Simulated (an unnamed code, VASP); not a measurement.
# One calculation of Sc2Si3, two programs

```xyz
5
Lattice="1.7392 1.0041 8.0619 -1.7392 1.0041 8.0619 0.0000 -2.0082 8.0619" Properties=species:S:1:pos:R:3 pbc="T T T"
Sc    0.0000    0.0000    9.6743
Sc    0.0000    0.0000   14.5114
Si    0.0000    0.0000    0.0000
Si    0.0000    0.0000    5.0669
Si    0.0000    0.0000   19.1188
```

Alike in both runs: task single point; functional PBE; k mesh 6 × 6 × 6; occupations gaussian, width 0.1 eV; no spin polarisation.

```csv
,VASP,unnamed code
version,VASP 6.6.1,unnamed code
potentials or method,"VASP PAW PBE potentials, release 64 (Sc_sv, Si)","scalar-relativistic, plane waves, PAW"
plane-wave cutoff (eV),520,420
valence electrons in the cell,34,34
```

The unnamed code gave:

| Property | Result |
| --- | --- |
| gap on the k mesh at the Fermi level (eV) | none |
| pressure (GPa) | 20.0 |
| traceless stress, the component that is largest in VASP (GPa) | -9.43 |
| rms of the force components (eV/Å) | 1.903 |

What did VASP give for the same quantities?

gap on the k mesh at the Fermi level (eV): none; pressure (GPa): 20.2; traceless stress, the component that is largest in VASP (GPa): -9.44; rms of the force components (eV/Å): 1.911.

Atom by atom the forces differ by 0.008 eV/Å (rms over components). A gap of «none» marks a metal or a gap that the smearing closes.

Run times:

|  | VASP | unnamed code |
| --- | --- | --- |
| wall time | not given | 2.9 s |
| run on | 1 core | 1 thread |
| processor | AMD EPYC 9R45 (Zen 5) | Intel Xeon 6975P-C (Granite Rapids) |
| launch command | `mpirun -np 1 vasp_std > vasp.out` | `dft run input.yaml --threads 1 --pin off --max-ram 2560MiB --backend cpu --events-out ev --progress --plain --runs-dir out` |

Each time is that of a single run on a shared host, so it is rough. A time includes anything else that the run computed. The unnamed code was a development build.
